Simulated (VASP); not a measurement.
# Si (Fmmm) in VASP: relaxation of cell and atoms with PBEsol

Aim: the relaxation of cell and atoms of Si with PBEsol.

Everything below comes from runs of VASP 6.6.1. Logs are shortened: lines on timing, memory, paths and dates and some standing lists are left out, and cuts for length are marked.

## Step 1: The cell of the first run

Symmetry: Fmmm, No. 69, orthorhombic system. The conventional cell has a = 3.420 Å, b = 3.827 Å, c = 4.347 Å, α = 90.00°, β = 90.00°, γ = 90.00°. Within 3.5 Å of Si (site symmetry mmm) lie 14 Si at 2.57 to 3.42 Å.

## Step 2: Relaxation of cell and atoms, PBEsol

INCAR reads:

```
PREC     = Accurate       # precision mode
ENCUT    = 600            # plane-wave cutoff, eV
EDIFF    = 1E-7           # SCF threshold, eV
ISMEAR   = 0              # smearing method
SIGMA    = 0.1            # smearing width, eV
LREAL    = F              # projectors in reciprocal space
LASPH    = T              # aspherical terms in the spheres
NELM     = 100            # most SCF steps
ALGO     = Normal         # electronic algorithm
ISIF     = 3              # what is computed and relaxed
LWAVE    = F              # write WAVECAR
LCHARG   = F              # write CHGCAR
GGA      = PS             # functional
IBRION   = 2              # ionic algorithm
NSW      = 100            # ionic steps
EDIFFG   = -0.01          # ionic threshold
```

KPOINTS reads:

```
Automatic mesh
0
Gamma
  24 24 24
```

POSCAR reads:

```
Si
1.0
    0.0000000000      1.9135199641      2.1732954102
    1.7100254922      0.0000000000      2.1732954102
    1.7100254922      1.9135199641      0.0000000000
Si
1
Direct
    0.5000000000      0.5000000000      0.5000000000
```

Potentials or basis: VASP PAW PBE potentials, release 64 (Si).

Launch:

```
cat potpaw_PBE.64/Si/POTCAR > POTCAR
mpirun -np 1 vasp_std > vasp.out
```

OUTCAR:

```text
PREC = Accurate
   ENCUT = 600
   EDIFF = 1E-7
   ISMEAR = 0
   LREAL = F
   LASPH = T
   NELM = 100
   ISIF = 3
   GGA = PS
   IBRION = 2
   NSW = 100
   EDIFFG = -0.01

 ion  position               nearest neighbor table
   1  0.500  0.500  0.500-

  LATTYP: Found a face centered orthorhombic cell.
 ALAT       =     3.4200509844
 B/A-ratio  =     1.1190008411
 C/A-ratio  =     1.2709140420

  Lattice vectors:

 A1 = (   0.0000000000,   1.9135199641,   2.1732954102)
 A2 = (   1.7100254922,   0.0000000000,   2.1732954102)
 A3 = (   1.7100254922,   1.9135199641,   0.0000000000)

Analysis of symmetry for initial positions (statically):
=====================================================================
 Subroutine PRICEL returns:
 Original cell was already a primitive cell.

 Routine SETGRP: Setting up the symmetry group for a
 face centered orthorhombic supercell.

 Subroutine GETGRP returns: Found  8 space group operations
 (whereof  8 operations were pure point group operations)
 out of a pool of  8 trial point group operations.

The static configuration has the point symmetry D_2h.

Analysis of symmetry for dynamics (positions and initial velocities):
=====================================================================
 Subroutine PRICEL returns:
 Original cell was already a primitive cell.

 Routine SETGRP: Setting up the symmetry group for a
 face centered orthorhombic supercell.

 Subroutine GETGRP returns: Found  8 space group operations
 (whereof  8 operations were pure point group operations)
 out of a pool of  8 trial point group operations.

The dynamic configuration has the point symmetry D_2h.

 Subroutine INISYM returns: Found  8 space group operations
 (whereof  8 operations are pure point group operations),
 and found     1 'primitive' translations

----------------------------------------------------------------------------------------

                                     Primitive cell

  volume of cell :      14.2228

  direct lattice vectors                    reciprocal lattice vectors
     0.000000000  1.913519964  2.173295410    -0.292393302  0.261298554  0.230065364
     1.710025492  0.000000000  2.173295410     0.292393302 -0.261298554  0.230065364
     1.710025492  1.913519964  0.000000000     0.292393302  0.261298554 -0.230065364

  length of vectors
     2.895647008  2.765393304  2.566270804     0.454643651  0.454643651  0.454643651

  position of ions in fractional coordinates (direct lattice)
     0.500000000  0.500000000  0.500000000

  ion indices of the primitive-cell ions
   primitive index   ion index
                 1           1

----------------------------------------------------------------------------------------

 KPOINTS: Automatic mesh

Automatic generation of k-mesh.
 Grid dimensions read from file:
 generate k-points for:   24   24   24

 Generating k-lattice:

  Cartesian coordinates                     Fractional coordinates (reciprocal lattice)
    -0.012183054  0.010887440  0.009586057     0.041666667  0.000000000  0.000000000
     0.012183054 -0.010887440  0.009586057     0.000000000  0.041666667  0.000000000
     0.012183054  0.010887440 -0.009586057     0.000000000  0.000000000  0.041666667

  Length of vectors
     0.018943485  0.018943485  0.018943485

  Shift w.r.t. Gamma in fractional coordinates (k-lattice)
     0.000000000  0.000000000  0.000000000

 Subroutine IBZKPT returns following result:
 ===========================================

 Found   1963 irreducible k-points:

 Following reciprocal coordinates:
            Coordinates               Weight
  0.000000  0.000000  0.000000      1.000000
  0.041667  0.000000 -0.000000      8.000000
  0.083333 -0.000000  0.000000      8.000000
  0.125000 -0.000000 -0.000000      8.000000
  0.166667 -0.000000 -0.000000      8.000000
  0.208333  0.000000  0.000000      8.000000
[... 16 lines left out ...]
  0.416667  0.041667  0.000000      8.000000
  0.458333  0.041667  0.000000      8.000000
 [... further k-points ...]
   k-points           NKPTS =   1963   k-points in BZ     NKDIM =   1963   number of bands    NBANDS=      6
   number of dos      NEDOS =    301   number of ions     NIONS =      1
   total plane-waves  NPLWV =  13824
   dimension x,y,z NGX =    24 NGY =   24 NGZ =   24
   dimension x,y,z NGXF=    48 NGYF=   48 NGZF=   48
   ions per type =               1
   NGX,Y,Z   is equivalent  to a cutoff of  13.78, 14.43, 15.55 a.u.
   NGXF,Y,Z  is equivalent  to a cutoff of  27.56, 28.86, 31.09 a.u.
 SYSTEM =  unknown system
   PREC   = accura    normal or accurate (medium, high low for compatibility)
   ISTART =      0    job   : 0-new  1-cont  2-samecut
   ICHARG =      2    charge: 1-file 2-atom 10-const
   ISPIN  =      1    spin polarized calculation?
   LNONCOLLINEAR =      F non collinear calculations
   LSORBIT =      F    spin-orbit coupling
   LASPH  =      T    aspherical Exc in radial PAW
   ENCUT  =  600.0 eV  44.10 Ry    6.64 a.u.   5.78  5.52  5.13*2*pi/ulx,y,z
   NELM   =    100;   NELMIN=  2; NELMDL= -5     # of ELM steps
   EDIFF  = 0.1E-06   stopping-criterion for ELM
   LREAL  =      F    real-space projection
   EDIFFG = -.1E-01   stopping-criterion for IOM
   NSW    =    100    number of steps for IOM
   IBRION =      2    ionic relax: 0-MD 1-quasi-New 2-CG
   NFREE  =      1    steps in history (QN), initial steepest desc. (CG)
   ISIF   =      3    stress and relaxation
   ISYM   =      2    0-nonsym 1-usesym 2-fastsym
   POTIM  = 0.5000    time-step for ionic-motion
   TEBEG  =    0.0;   TEEND  =   0.0 temperature during run
   PSTRESS=    0.0 pullay stress
   NELECT =       4.0000    total number of electrons
   NUPDOWN=      -1.0000    fix difference up-down
   EMIN   =  10.00;   EMAX   =-10.00  energy-range for DOS
   EFERMI =   0.00;   METHOD = LEGACY
   ISMEAR =     0;   SIGMA  =   0.10  broadening in eV -4-tet -1-fermi 0-gaus
   EFERMI_NEDOS =   21; number of points for ismear=-14 and -15
   IALGO  =     38    algorithm
   IMIX   =      4    mixing-type and parameters
     AMIX     =   0.40;   BMIX     =  1.00
     AMIX_MAG =   1.60;   BMIX_MAG =  1.00
  volume/ion in A,a.u.               =      14.22        95.98
  Fermi-wavevector in a.u.,A,eV,Ry     =   1.072589  2.026900 15.652787  1.150447
  Thomas-Fermi vector in A             =   2.208364
   LORBIT       =      0    0 simple, 1 ext, 2 COOP (PROOUT), +10 PAW based schemes
   GGA     = PS    functional components
   LHFCALC =     F    Hartree Fock is set to
   AEXX    =    0.0000 exact exchange contribution
   IVDW    =     0    specifies the selected vdW correction
   LEPSILON=     F    determine dielectric tensor
   LRPA    =     F    only Hartree local field effects (RPA)
 conjugate gradient relaxation of ions
 non-spin polarized calculation
 Gauss-broadening in eV      SIGMA  =   0.10
  energy-cutoff  :      600.00
  volume of cell :       14.22
 maximum number of plane-waves:       503
   NGX = 11   NGY = 11   NGZ = 11

--------------------------------------- Ionic step        1  -------------------------------------------

 number of electron       4.0000000 magnetization

 Free energy of the ion-electron system (eV)
  ---------------------------------------------------
  ext. energy  EPLUGINS =         0.00000000
  ---------------------------------------------------
  free energy    TOTEN  =        -5.35310521 eV

  energy without entropy =       -5.35091088  energy(sigma->0) =       -5.35200804

------------------------ aborting loop because EDIFF is reached ----------------------------------------

  FORCE on cell =-STRESS in cart. coord.  units (eV):
  Direction    XX          YY          ZZ          XY          YZ          ZX
  --------------------------------------------------------------------------------------
  -------------------------------------------------------------------------------------
  Total       -0.0240768      0.1080491      0.0462232      0.0000000      0.0000000      0.0000000
  in kB       -2.7122206     12.1715971      5.2069858      0.0000000      0.0000000      0.0000000
  external PRESSURE =       4.8887875 kB  Pullay stress =       0.0000000 kB
[... 86 lines left out ...]
  FREE ENERGIE OF THE ION-ELECTRON SYSTEM (eV)
  ---------------------------------------------------
  free  energy   TOTEN  =        -5.3538421831 eV

  energy  without entropy=       -5.3516129675  energy(sigma->0) =       -5.35272758

[... ionic steps 4 to 13 ...]

--------------------------------------- Ionic step       14  -------------------------------------------

 number of electron       4.0000000 magnetization

------------------------ aborting loop because EDIFF is reached ----------------------------------------

  FORCE on cell =-STRESS in cart. coord.  units (eV):
  Direction    XX          YY          ZZ          XY          YZ          ZX
  --------------------------------------------------------------------------------------
  -------------------------------------------------------------------------------------
  Total       -0.0573905     -0.0437447     -0.0245988     -0.0000000      0.0000000      0.0000000
  in kB       -6.4351268     -4.9050404     -2.7582328     -0.0000000      0.0000000      0.0000000
  external PRESSURE =      -4.6994667 kB  Pullay stress =       0.0000000 kB
[... 55 lines left out ...]
  energy  without entropy=       -5.3587238156  energy(sigma->0) =       -5.35986818

--------------------------------------- Ionic step       16  -------------------------------------------

 number of electron       4.0000000 magnetization

 Free energy of the ion-electron system (eV)
  ---------------------------------------------------
  ext. energy  EPLUGINS =         0.00000000
  ---------------------------------------------------
  free energy    TOTEN  =        -5.36102767 eV

  energy without entropy =       -5.35875803  energy(sigma->0) =       -5.35989285

 E-fermi :  10.2838     XC(G=0): -11.3151

 val. band max:       10.2778967197   @ k =  -0.3333   0.2083   0.3333
 cond. band min:      10.2860764301   @ k =   0.2917  -0.2500   0.1250
 fundamental gap:      0.0081797104
 Fermi energy:        10.2838473705

 k-point     1 :       0.0000    0.0000    0.0000
  band No.  band energies     occupation
      1      -4.2554      2.00000
      2      21.6245      0.00000
      3      21.7982      0.00000
      4      22.0629      0.00000
      5      22.2197      0.00000
      6      22.5524      0.00000

 k-point     2 :       0.0417    0.0000   -0.0000
  band No.  band energies     occupation
      1      -4.2027      2.00000
      2      20.6779      0.00000
      3      21.2564      0.00000
      4      21.7600      0.00000
      5      22.8766      0.00000
      6      23.1211      0.00000
[... 190 lines left out ...]
 k-point    24 :       0.4583    0.0417    0.0000
  band No.  band energies     occupation
      1       1.5400      2.00000
      2       5.1417      2.00000
      3      16.0245      0.00000
      4      18.0658      0.00000
      5      20.3549      0.00000
      6      21.2971      0.00000

 [... further k-points ...]

------------------------ aborting loop because EDIFF is reached ----------------------------------------

  FORCE on cell =-STRESS in cart. coord.  units (eV):
  Direction    XX          YY          ZZ          XY          YZ          ZX
  --------------------------------------------------------------------------------------
  -------------------------------------------------------------------------------------
  Total       -0.0056840      0.0056506      0.0058764     -0.0000000      0.0000000      0.0000000
  in kB       -0.6403876      0.6366243      0.6620592     -0.0000000      0.0000000      0.0000000
  external PRESSURE =       0.2194320 kB  Pullay stress =       0.0000000 kB
[... 16 lines left out ...]
  FREE ENERGIE OF THE ION-ELECTRON SYSTEM (eV)
  ---------------------------------------------------
  free  energy   TOTEN  =        -5.3610276673 eV

  energy  without entropy=       -5.3587580290  energy(sigma->0) =       -5.35989285

 reached required accuracy - stopping structural energy minimisation
```

Wall time 24 min (1 thread of Intel Xeon 8259CL, shared host); peak memory 0.32 GiB.

What came out:

| Property | Result |
| --- | --- |
| Free energy | -5.3610 eV |
| Relaxed volume | 14.22 Å³/atom |
| Relaxed cell | a = 2.954 Å, b = 2.676 Å, c = 2.624 Å, α = 67.76°, β = 56.96°, γ = 55.28° |
| Space group after relaxing (to 0.1 Å) | I4/mmm (No. 139) |
| Energy gained by relaxing | 7.9 meV/atom |
| Ionic steps | 16 |
| Pressure after relaxing | 0.0 GPa |
| Band gap on the k mesh | zero (bands 2 and 3 overlap by 15.52 eV) |

The path:
| step | energy change (eV) | largest force (eV/Å) | pressure (GPa) | volume (Å³) |
| --- | --- | --- | --- | --- |
| 1 | 0.0000 | 0.0000 | 0.49 | 14.22 |
| 2 | -0.0005 | 0.0000 | -0.13 | 14.31 |
| 3 | -0.0007 | 0.0000 | -0.90 | 14.43 |
| 4 | -0.0010 | 0.0000 | -0.95 | 14.43 |
| 5 | -0.0018 | 0.0000 | -1.07 | 14.45 |
| 6 | -0.0031 | 0.0000 | -1.21 | 14.47 |
| 7 | -0.0045 | 0.0000 | -1.50 | 14.51 |
| 8 | -0.0058 | 0.0000 | -0.50 | 14.35 |
| 9 | -0.0059 | 0.0000 | -0.05 | 14.28 |
| 10 | -0.0063 | 0.0000 | 0.00 | 14.26 |
| 11 | -0.0073 | 0.0000 | 0.22 | 14.21 |
| 12 | -0.0075 | 0.0000 | 0.78 | 14.11 |
| 13 | -0.0078 | 0.0000 | 0.55 | 14.15 |
| 14 | -0.0078 | 0.0000 | -0.47 | 14.29 |
| 15 | -0.0079 | 0.0000 | 0.05 | 14.22 |
| 16 | -0.0079 | 0.0000 | 0.02 | 14.22 |

Final structure:
```xyz
1
Lattice="0.0000 2.0559 2.1219 1.6300 0.0000 2.1219 1.6300 2.0559 0.0000" Properties=species:S:1:pos:R:3 pbc="T T T"
Si    1.6300    2.0559    2.1219
```

Caveat: the PAW data sets were made with another functional, which shifts forces and pressure a little.
